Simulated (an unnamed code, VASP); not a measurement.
**NbCd3 in VASP and in the unnamed code**

```
Nb Cd
1.0
     4.22897    0.00000    0.00000
     0.00000    4.22897    0.00000
     0.00000    0.00000    4.22897
Nb Cd
1 3
Cartesian
  0.0000 0.0000 0.0000
  0.0000 2.1145 2.1145
  2.1145 0.0000 2.1145
  2.1145 2.1145 0.0000
```

Alike in both runs: task single point; functional r2SCAN; k mesh 10 × 10 × 10; occupations gaussian, width 0.1 eV; no spin polarisation.

|  | VASP | unnamed code |
| --- | --- | --- |
| version | VASP 6.6.1 | unnamed code |
| potentials or method | VASP PAW PBE potentials, release 64 (Nb_sv, Cd) | scalar-relativistic, plane waves, PAW |
| plane-wave cutoff (eV) | 520 | 500 |
| valence electrons in the cell | 49 | 73 |

|  | VASP | unnamed code | unnamed code less VASP |
| --- | --- | --- | --- |
| gap on the k mesh at the Fermi level (eV) | none | none | - |
| pressure (GPa) | 4.0 | 3.4 | -0.63 |

VASP's potentials were made for PBE, not for r2SCAN. A gap of «none» marks a metal or a gap that the smearing closes. VASP's potentials hold 49 valence electrons a cell and the unnamed code's 73, so a difference there can come from the potentials and not from the codes.

How long it took:

|  | VASP | unnamed code |
| --- | --- | --- |
| wall time | not given | 18 s |
| run on | 1 core | 1 thread |
| processor | Intel Xeon Platinum 8259CL (Skylake/Cascade Lake) | not recorded |
| launch command | `mpirun -np 1 vasp_std > vasp.out` | `dft run input.yaml --threads 1 --pin off --max-ram 2560MiB --backend cpu --events-out ev --progress --plain --runs-dir out` |

Each time is that of a single run on a shared host, so it is rough. A time includes anything else that the run computed. The unnamed code was a development build. These times show the scale of the cost.
